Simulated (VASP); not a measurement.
# Tl2As3 (R-3c) in VASP: single point with PBE

Aim: the single point of Tl2As3 with PBE.

Everything below comes from runs of VASP 6.6.1. Logs are shortened: lines on timing, memory, paths and dates and some standing lists are left out, and cuts for length are marked.

**1. The cell of the first run**

The structure is trigonal, space group R-3c (No. 167). The conventional cell has a = 6.286 Å, b = 6.286 Å, c = 30.387 Å, α = 90.00°, β = 90.00°, γ = 120.00°. Within 4.5 Å of Tl (site symmetry 3) lie 9 As at 3.23 to 4.46 Å and 3 Tl at 3.71 Å. As (site symmetry 2) has 2 As at 2.46 Å and 4 Tl at 3.23 to 3.31 Å within 3.4 Å.

**2. Single point, PBE**

INCAR

```
SYSTEM = Tl2As3
  PREC = Accurate
  ENCUT = 520
  EDIFF = 1E-6
  ISMEAR = 0
  SIGMA = 0.1
  LREAL = .FALSE.
  LASPH = .TRUE.
  NELM = 80
  ALGO = Normal
  ISIF = 2
  LWAVE = .FALSE.
  LCHARG = .FALSE.
  GGA = PE
  NBANDS = 52
```

KPOINTS

```
regular mesh
0
G
  6 6 6
  0 0 0
```

POSCAR

```
Tl2As3
1.0
    3.1431782887      1.8147148311     10.1289852702
   -3.1431782887      1.8147148311     10.1289852702
    0.0000000000     -3.6294296622     10.1289852702
Tl As
4 6
Direct
    0.3455918090      0.3455918090      0.3455918090
    0.1544081910      0.1544081910      0.1544081910
    0.6544081910      0.6544081910      0.6544081910
    0.8455918090      0.8455918090      0.8455918090
    0.4759447085      0.0240552915      0.2500000000
    0.2500000000      0.4759447085      0.0240552915
    0.0240552915      0.2500000000      0.4759447085
    0.5240552915      0.9759447085      0.7500000000
    0.7500000000      0.5240552915      0.9759447085
    0.9759447085      0.7500000000      0.5240552915
```

Potentials or basis: VASP PAW PBE potentials, release 64 (Tl_d, As).

On the command line:

```sh
> cat potpaw_PBE.64/Tl_d/POTCAR potpaw_PBE.64/As/POTCAR > POTCAR
> mpirun -np 1 vasp_std > vasp.out
```

OUTCAR:

```text
SYSTEM = Tl2As3
   PREC = Accurate
   ENCUT = 520
   EDIFF = 1E-6
   ISMEAR = 0
   LREAL = .FALSE.
   LASPH = .TRUE.
   NELM = 80
   ISIF = 2
   GGA = PE

 ion  position               nearest neighbor table
   1  0.346  0.346  0.346-   5 3.23   6 3.23   7 3.23  10 3.31   8 3.31   9 3.31   3 3.71   3 3.71
                             3 3.71
   2  0.154  0.154  0.154-   5 3.23   6 3.23   7 3.23   9 3.31   8 3.31  10 3.31   4 3.71   4 3.71
                             4 3.71
   3  0.654  0.654  0.654-   8 3.23   9 3.23  10 3.23   7 3.31   5 3.31   6 3.31   1 3.71   1 3.71
                             1 3.71
   4  0.846  0.846  0.846-   8 3.23   9 3.23  10 3.23   6 3.31   5 3.31   7 3.31   2 3.71   2 3.71
                             2 3.71
   5  0.476  0.024  0.250-   6 2.46   7 2.46   1 3.23   2 3.23   3 3.31   4 3.31
   6  0.250  0.476  0.024-   5 2.46   7 2.46   1 3.23   2 3.23   4 3.31   3 3.31
   7  0.024  0.250  0.476-   5 2.46   6 2.46   1 3.23   2 3.23   3 3.31   4 3.31
   8  0.524  0.976  0.750-   9 2.46  10 2.46   3 3.23   4 3.23   1 3.31   2 3.31
   9  0.750  0.524  0.976-   8 2.46  10 2.46   3 3.23   4 3.23   2 3.31   1 3.31
  10  0.976  0.750  0.524-   8 2.46   9 2.46   3 3.23   4 3.23   1 3.31   2 3.31

  LATTYP: Found a trigonal (rhomboedric) cell.
 ALAT       =    10.7596051171
 COS(alpha) =     0.8293228580

  Lattice vectors:

 A1 = (   3.1431782887,   1.8147148311,  10.1289852702)
 A2 = (  -3.1431782887,   1.8147148311,  10.1289852702)
 A3 = (   0.0000000000,  -3.6294296622,  10.1289852702)

Analysis of symmetry for initial positions (statically):
=====================================================================
 Subroutine PRICEL returns:
 Original cell was already a primitive cell.

 Routine SETGRP: Setting up the symmetry group for a
 trigonal (rhombohedral) supercell.

 Subroutine GETGRP returns: Found 12 space group operations
 (whereof  6 operations were pure point group operations)
 out of a pool of 12 trial point group operations.

The static configuration has the point symmetry S_6 .
 The point group associated with its full space group is D_3d.

Analysis of symmetry for dynamics (positions and initial velocities):
=====================================================================
 Subroutine PRICEL returns:
 Original cell was already a primitive cell.

 Routine SETGRP: Setting up the symmetry group for a
 trigonal (rhombohedral) supercell.

 Subroutine GETGRP returns: Found 12 space group operations
 (whereof  6 operations were pure point group operations)
 out of a pool of 12 trial point group operations.

The dynamic configuration has the point symmetry S_6 .
 The point group associated with its full space group is D_3d.

 Subroutine INISYM returns: Found 12 space group operations
 (whereof  6 operations are pure point group operations),
 and found     1 'primitive' translations

----------------------------------------------------------------------------------------

                                     Primitive cell

  volume of cell :     346.6527

  direct lattice vectors                    reciprocal lattice vectors
     3.143178289  1.814714831 10.128985270     0.159074654  0.091841795  0.032908858
    -3.143178289  1.814714831 10.128985270    -0.159074654  0.091841795  0.032908858
     0.000000000 -3.629429662 10.128985270     0.000000000 -0.183683589  0.032908858

  length of vectors
    10.759605117 10.759605117 10.759605117     0.186608290  0.186608290  0.186608290

  position of ions in fractional coordinates (direct lattice)
     0.345591809  0.345591809  0.345591809
     0.154408191  0.154408191  0.154408191
     0.654408191  0.654408191  0.654408191
     0.845591809  0.845591809  0.845591809
     0.475944709  0.024055291  0.250000000
     0.250000000  0.475944709  0.024055291
     0.024055291  0.250000000  0.475944709
     0.524055291  0.975944709  0.750000000
     0.750000000  0.524055291  0.975944709
     0.975944709  0.750000000  0.524055291

  ion indices of the primitive-cell ions
   primitive index   ion index
                 1           1
                 2           2
                 3           3
                 4           4
                 5           5
                 6           6
                 7           7
                 8           8
                 9           9
                10          10

----------------------------------------------------------------------------------------

 KPOINTS: regular mesh

Automatic generation of k-mesh.
 Grid dimensions read from file:
 generate k-points for:    6    6    6

 Generating k-lattice:

  Cartesian coordinates                     Fractional coordinates (reciprocal lattice)
     0.026512442  0.015306966  0.005484810     0.166666667  0.000000000  0.000000000
    -0.026512442  0.015306966  0.005484810     0.000000000  0.166666667  0.000000000
     0.000000000 -0.030613932  0.005484810     0.000000000  0.000000000  0.166666667

  Length of vectors
     0.031101382  0.031101382  0.031101382

  Shift w.r.t. Gamma in fractional coordinates (k-lattice)
     0.000000000  0.000000000  0.000000000

 Subroutine IBZKPT returns following result:
 ===========================================

 Found     32 irreducible k-points:

 Following reciprocal coordinates:
            Coordinates               Weight
  0.000000  0.000000  0.000000      1.000000
  0.166667  0.000000  0.000000      6.000000
  0.333333 -0.000000 -0.000000      6.000000
  0.500000  0.000000  0.000000      3.000000
  0.166667  0.166667  0.000000      6.000000
  0.333333  0.166667 -0.000000     12.000000
[... 16 lines left out ...]
  0.500000  0.500000  0.166667      6.000000
 -0.333333  0.500000  0.166667     12.000000
 [... further k-points ...]
   k-points           NKPTS =     32   k-points in BZ     NKDIM =     32   number of bands    NBANDS=     52
   number of dos      NEDOS =    301   number of ions     NIONS =     10
   total plane-waves  NPLWV = 512000
   dimension x,y,z NGX =    80 NGY =   80 NGZ =   80
   dimension x,y,z NGXF=   160 NGYF=  160 NGZF=  160
   ions per type =               4   6
   NGX,Y,Z   is equivalent  to a cutoff of  12.36, 12.36, 12.36 a.u.
   NGXF,Y,Z  is equivalent  to a cutoff of  24.72, 24.72, 24.72 a.u.
 SYSTEM =  Tl2As3
   PREC   = accura    normal or accurate (medium, high low for compatibility)
   ISTART =      0    job   : 0-new  1-cont  2-samecut
   ICHARG =      2    charge: 1-file 2-atom 10-const
   ISPIN  =      1    spin polarized calculation?
   LNONCOLLINEAR =      F non collinear calculations
   LSORBIT =      F    spin-orbit coupling
   LASPH  =      T    aspherical Exc in radial PAW
   ENCUT  =  520.0 eV  38.22 Ry    6.18 a.u.  20.01 20.01 20.01*2*pi/ulx,y,z
   NELM   =     80;   NELMIN=  2; NELMDL= -5     # of ELM steps
   EDIFF  = 0.1E-05   stopping-criterion for ELM
   LREAL  =      F    real-space projection
   EDIFFG = 0.1E-04   stopping-criterion for IOM
   NSW    =      0    number of steps for IOM
   IBRION =     -1    ionic relax: 0-MD 1-quasi-New 2-CG
   NFREE  =      0    steps in history (QN), initial steepest desc. (CG)
   ISIF   =      2    stress and relaxation
   ISYM   =      2    0-nonsym 1-usesym 2-fastsym
   POTIM  = 0.5000    time-step for ionic-motion
   TEBEG  =    0.0;   TEEND  =   0.0 temperature during run
   PSTRESS=    0.0 pullay stress
   NELECT =      82.0000    total number of electrons
   NUPDOWN=      -1.0000    fix difference up-down
   EMIN   =  10.00;   EMAX   =-10.00  energy-range for DOS
   EFERMI =   0.00;   METHOD = LEGACY
   ISMEAR =     0;   SIGMA  =   0.10  broadening in eV -4-tet -1-fermi 0-gaus
   EFERMI_NEDOS =   21; number of points for ismear=-14 and -15
   IALGO  =     38    algorithm
   IMIX   =      4    mixing-type and parameters
     AMIX     =   0.40;   BMIX     =  1.00
     AMIX_MAG =   1.60;   BMIX_MAG =  1.00
  volume/ion in A,a.u.               =      34.67       233.93
  Fermi-wavevector in a.u.,A,eV,Ry     =   1.012468  1.913287 13.947212  1.025091
  Thomas-Fermi vector in A             =   2.145579
   LORBIT       =      0    0 simple, 1 ext, 2 COOP (PROOUT), +10 PAW based schemes
   GGA     = PE    functional components
   LHFCALC =     F    Hartree Fock is set to
   AEXX    =    0.0000 exact exchange contribution
   IVDW    =     0    specifies the selected vdW correction
   LEPSILON=     F    determine dielectric tensor
   LRPA    =     F    only Hartree local field effects (RPA)
 non-spin polarized calculation
 Gauss-broadening in eV      SIGMA  =   0.10
  energy-cutoff  :      520.00
  volume of cell :      346.65
 maximum number of plane-waves:      9398
   NGX = 39   NGY = 39   NGZ = 39

 number of electron      82.0000009 magnetization

 Free energy of the ion-electron system (eV)
  ---------------------------------------------------
  ext. energy  EPLUGINS =         0.00000000
  ---------------------------------------------------
  free energy    TOTEN  =       -35.56745037 eV

  energy without entropy =      -35.53688224  energy(sigma->0) =      -35.55216631

 E-fermi :   2.6564     XC(G=0):  -8.1556

 val. band max:        2.6506901801   @ k =   0.1667   0.1667   0.0000
 cond. band min:       2.6610236252   @ k =  -0.3333   0.5000   0.3333
 fundamental gap:      0.0103334451
 Fermi energy:         2.6564032161

 k-point     1 :       0.0000    0.0000    0.0000
  band No.  band energies     occupation
      1     -10.6871      2.00000
      2     -10.5613      2.00000
      3      -8.5822      2.00000
      4      -8.5822      2.00000
      5      -8.4946      2.00000
      6      -8.4946      2.00000
[... 44 lines left out ...]
     51       6.6140      0.00000
     52       6.7544      0.00000

 k-point     2 :       0.1667    0.0000    0.0000
  band No.  band energies     occupation
      1     -10.6629      2.00000
      2     -10.5532      2.00000
      3      -8.5775      2.00000
      4      -8.5713      2.00000
      5      -8.5162      2.00000
      6      -8.5038      2.00000
[... 44 lines left out ...]
     51       6.1619      0.00000
     52       6.5437      0.00000
[... 1153 lines left out ...]
     51       5.9471      0.00000
     52       6.3853      0.00000

 k-point    24 :      -0.3333    0.5000    0.1667
  band No.  band energies     occupation
      1     -10.5686      2.00000
      2     -10.5472      2.00000
      3      -8.5889      2.00000
      4      -8.5638      2.00000
      5      -8.5083      2.00000
      6      -8.5062      2.00000
[... 44 lines left out ...]
     51       5.8333      0.00000
     52       6.3478      0.00000

 [... further k-points ...]
[... 5 lines left out ...]
  --------------------------------------------------------------------------------------
  -------------------------------------------------------------------------------------
  Total        0.2632812      0.2632812     -0.0195774     -0.0000000     -0.0000000      0.0000000
  in kB        1.2168467      1.2168467     -0.0904840     -0.0000000     -0.0000000      0.0000000
  external PRESSURE =       0.7810698 kB  Pullay stress =       0.0000000 kB

 VOLUME and BASIS-vectors are now :
 -----------------------------------------------------------------------------
  energy-cutoff  :      520.00
  volume of cell :      346.65
      direct lattice vectors                 reciprocal lattice vectors
     3.143178289  1.814714831 10.128985270     0.159074654  0.091841795  0.032908858
    -3.143178289  1.814714831 10.128985270    -0.159074654  0.091841795  0.032908858
     0.000000000 -3.629429662 10.128985270     0.000000000 -0.183683589  0.032908858

 POSITION                                       TOTAL-FORCE (eV/Angst)
 -----------------------------------------------------------------------------------
      0.00000      0.00000     10.50148         0.000000     -0.000000      0.005209
      0.00000      0.00000      4.69199         0.000000      0.000000     -0.005209
      0.00000      0.00000     19.88547         0.000000      0.000000     -0.005209
      0.00000      0.00000     25.69496         0.000000      0.000000      0.005209
      1.42037      0.00000      7.59674         0.075318     -0.000000     -0.000000
     -0.71018      1.23008      7.59674        -0.037659      0.065227     -0.000000
     -0.71018     -1.23008      7.59674        -0.037659     -0.065227     -0.000000
     -1.42037     -0.00000     22.79022        -0.075318      0.000000      0.000000
      0.71018     -1.23008     22.79022         0.037659     -0.065227     -0.000000
      0.71018      1.23008     22.79022         0.037659      0.065227     -0.000000
 -----------------------------------------------------------------------------------
    total drift:                               -0.000000      0.000000     -0.000000

  FREE ENERGIE OF THE ION-ELECTRON SYSTEM (eV)
  ---------------------------------------------------
  free  energy   TOTEN  =       -35.5674503736 eV

  energy  without entropy=      -35.5368822372  energy(sigma->0) =      -35.55216631
```

Run time: 15 min. Hardware: 1 thread of Intel Xeon 6975P-C (Granite Rapids), shared host; peak memory 1.2 GiB.

What came out:

* Free energy: -35.5675 eV
* Pressure: 0.1 GPa
* Largest force: 0.075 eV/Å
* Band gap on the k mesh: zero (bands 41 and 42 overlap by 0.88 eV)

Forces on the atoms (eV/Å):
```
Tl   0.000  0.000  0.005
Tl   0.000  0.000 -0.005
Tl   0.000  0.000 -0.005
Tl   0.000  0.000  0.005
As   0.075  0.000  0.000
As  -0.038  0.065  0.000
As  -0.038 -0.065  0.000
As  -0.075  0.000  0.000
As   0.038 -0.065  0.000
As   0.038  0.065  0.000
```

Caveat: spin-orbit coupling is left out, which moves the levels of the heavy elements.
